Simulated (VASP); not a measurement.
# Si (a cell with a defect): single point with PBEsol

The system is Si (a cell with a defect).

```
Si
1.0
     0.00000    5.43000    5.43000
     5.43000    0.00000    5.43000
     5.43000    5.43000    0.00000
Si
17
Direct
  0.00063 0.99054 0.00089
  0.12161 0.12010 0.12295
  0.01677 0.99372 0.49414
  0.16491 0.10689 0.60723
  0.99190 0.49112 0.99150
  0.11515 0.61577 0.11613
  0.00061 0.50052 0.49091
  0.12165 0.62252 0.62047
  0.49296 0.99297 0.01894
  0.60679 0.10659 0.16611
  0.52328 0.02409 0.52450
  0.64986 0.15147 0.65186
  0.48980 0.50126 0.00163
  0.62099 0.62183 0.12229
  0.49299 0.51857 0.49342
  0.60686 0.66569 0.60702
  0.78673 0.28867 0.78913
```

```yaml
Program: VASP 6.6.1
Task: single point
Functional: PBEsol
Potentials_or_basis: VASP PAW PBE potentials, release 64 (Si)
Cutoff: 400 eV
k_mesh: 2 × 2 × 2
Occupations: gaussian, width 0.02 eV
Spin: no spin polarisation
Dipole_correction: no
Further_INCAR_settings: ALGO = Normal; EDIFF = 1e-06; NBANDS = 48
```

```
Pressure               : 2.4 GPa
Largest force          : 0.022 eV/Å
Band gap on the k mesh : zero (bands 34 and 35 overlap by 0.09 eV)
```

Forces on the atoms (eV/Å):
```
Si   0.002  0.002 -0.002
Si  -0.017 -0.004 -0.001
Si   0.012  0.000  0.000
Si   0.014 -0.003 -0.003
Si   0.010  0.005  0.005
Si  -0.002  0.004  0.003
Si   0.001 -0.002  0.002
Si  -0.016 -0.001 -0.005
Si   0.002 -0.005  0.019
Si   0.000 -0.008 -0.004
Si   0.014  0.006  0.008
Si   0.001  0.002  0.001
Si  -0.011 -0.001 -0.003
Si   0.005 -0.016 -0.014
Si   0.000  0.018 -0.007
Si   0.001 -0.004 -0.006
Si  -0.015  0.009  0.009
```

Stress tensor (GPa, compression positive):
```
 2.47 -0.47 -0.47
-0.47  2.42 -0.47
-0.47 -0.47  2.42
```

Levels at points of the mesh, in eV from the Fermi level:
```csv
k point,band 30,band 31,band 32,band 33,band 34,band 35,band 36,band 37,band 38,band 39
"(0.00, 0.00, 0.00)",-1.40,-1.12,-0.68,-0.67,-0.44,-0.08,-0.08,0.22,0.22,0.78
"(0.50, 0.00, 0.00)",-1.40,-1.33,-1.30,-0.83,-0.17,0.19,0.67,0.89,1.01,1.30
"(0.00, 0.50, 0.00)",-1.41,-1.33,-1.30,-0.83,-0.17,0.18,0.67,0.89,1.01,1.31
"(0.00, 0.00, 0.50)",-1.41,-1.33,-1.30,-0.83,-0.17,0.18,0.67,0.89,1.01,1.31
"(0.50, 0.50, 0.50)",-1.32,-1.31,-1.25,-1.25,-0.28,0.34,0.35,1.15,1.16,1.20
"(0.50, 0.50, 0.00)",-1.90,-1.84,-1.66,-0.77,0.01,0.38,1.27,1.45,1.56,1.89
"(0.00, 0.50, 0.50)",-1.90,-1.84,-1.66,-0.77,0.01,0.38,1.26,1.45,1.56,1.89
"(0.50, 0.00, 0.50)",-1.90,-1.84,-1.66,-0.77,0.01,0.38,1.27,1.45,1.56,1.89
```

Wall time 80 s on 1 thread of Intel Xeon 8481C, with other jobs on the host, peak memory 0.34 GiB.

Caveat: the k points lie up to 0.50 Å⁻¹ apart; the PAW data sets were made with another functional, which shifts forces and pressure a little.
